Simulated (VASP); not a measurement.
Wanted: the native input for a VASP 6.6.1 run.

```
Task                   : relaxation of cell and atoms
Functional             : PBE
Potentials or basis    : VASP PAW PBE potentials, release 64 (Ru_pv, Pt)
Cutoff                 : 500 eV
k mesh                 : 18 × 18 × 8
Occupations            : fermi-dirac, width 0.15 eV
Spin                   : no spin polarisation
Dipole correction      : no
Further INCAR settings : ALGO = Normal; EDIFF = 1e-07; IBRION = 2; EDIFFG = -0.001; NSW = 80; ISIF = 3
```

The structure of Ru2Pt lies in POSCAR:

```
Ru2Pt
1.0
    2.7271040655      0.0000000000      0.0000000000
   -1.3635520328      2.3617413995      0.0000000000
    0.0000000000      0.0000000000      6.7269634084
Ru Pt
2 1
Direct
    0.3333333333      0.6666666667      0.3471691529
    0.6666666667      0.3333333333      0.6528308471
    0.0000000000      0.0000000000      0.0000000000
```

The input as run:

INCAR

```
SYSTEM = Ru2Pt
PREC = Accurate
ENCUT = 500
EDIFF = 1E-7
ISMEAR = -1
SIGMA = 0.15
LREAL = .FALSE.
LASPH = .TRUE.
NELM = 120
ALGO = Normal
ISIF = 3
LWAVE = .FALSE.
LCHARG = .FALSE.
GGA = PE
IBRION = 2
NSW = 80
EDIFFG = -0.001
GGA_COMPAT = .FALSE.
NELMIN = 4
```

KPOINTS

```
regular mesh
0
G
  18 18 8
  0 0 0
```

Potentials or basis: VASP PAW PBE potentials, release 64 (Ru_pv, Pt).

Run with:

```sh
$ cat potpaw_PBE.64/Ru_pv/POTCAR potpaw_PBE.64/Pt/POTCAR > POTCAR
$ mpirun -np 1 vasp_std > vasp.out
```

Results of the run:

* Relaxed volume: 14.46 Å³/atom
* Relaxed cell: a = 2.728 Å, b = 2.728 Å, c = 6.729 Å, α = 90.00°, β = 90.00°, γ = 120.00°
* Space group after relaxing (to 0.1 Å): P-3m1 (No. 164)
* Energy gained by relaxing: 0.1 meV/atom
* Ionic steps: 11
* Pressure after relaxing: 0.0 GPa
* Band gap on the k mesh: zero (bands 19 and 20 overlap by 2.94 eV)

Caveat: spin-orbit coupling is left out, which moves the levels of the heavy elements.

Wall time 31 min on 1 thread of Oxide Virtual Turin-like Processor (shared host), peak memory 0.32 GiB.
